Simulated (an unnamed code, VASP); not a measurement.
**Two plane-wave programs on Al2Cu**

```xyz
6
Lattice="-3.0867 3.0867 2.3436 3.0867 -3.0867 2.3436 3.0867 3.0867 -2.3436" Properties=species:S:1:pos:R:3 pbc="T T T"
Al    4.0665    0.9798    0.0000
Al    2.1069    0.9798    2.3437
Al   -0.9798    2.1069    2.3436
Al    0.9798    2.1069    0.0000
Cu    0.0000    0.0000    3.5155
Cu    0.0000    0.0000    1.1718
```

Alike in both runs: task single point; functional PBE; k mesh 10 × 10 × 10; occupations gaussian, width 0.15 eV; no spin polarisation.

|  | VASP | unnamed code |
| --- | --- | --- |
| version | VASP 6.6.1 | unnamed code |
| potentials or method | VASP PAW PBE potentials, release 64 (Al, Cu) | scalar-relativistic, plane waves, PAW |
| plane-wave cutoff (eV) | 520 | 520 |
| valence electrons in the cell | 34 | 50 |

|  | VASP | unnamed code | unnamed code less VASP |
| --- | --- | --- | --- |
| gap on the k mesh at the Fermi level (eV) | none | none | - |
| pressure (GPa) | 0.6 | 0.5 | -0.18 |
| traceless stress, the component that is largest in VASP (GPa) | 6.03 | 6.03 | +0.006 |
| rms of the force components (eV/Å) | 0.078 | 0.076 | -0.0020 |

Atom by atom the forces differ by 0.002 eV/Å (rms over components). A gap of «none» marks a metal or a gap that the smearing closes. The functional is the same, so the differences come from potentials, cutoffs and numerics. VASP's potentials hold 34 valence electrons a cell and the unnamed code's 50, so a difference there can come from the potentials and not from the codes.

How long it took:

- unnamed code: 4 s of wall time on 4 threads of an Intel Xeon 6975P-C (Granite Rapids), started by `dft run input.yaml --threads 4 --pin off --max-ram 8192MiB --backend cpu --events-out ev --progress --plain --runs-dir out`.

Each time is that of a single run on a shared host, so it is rough. A run may also have computed things that aren't shown. The unnamed code was a development build.
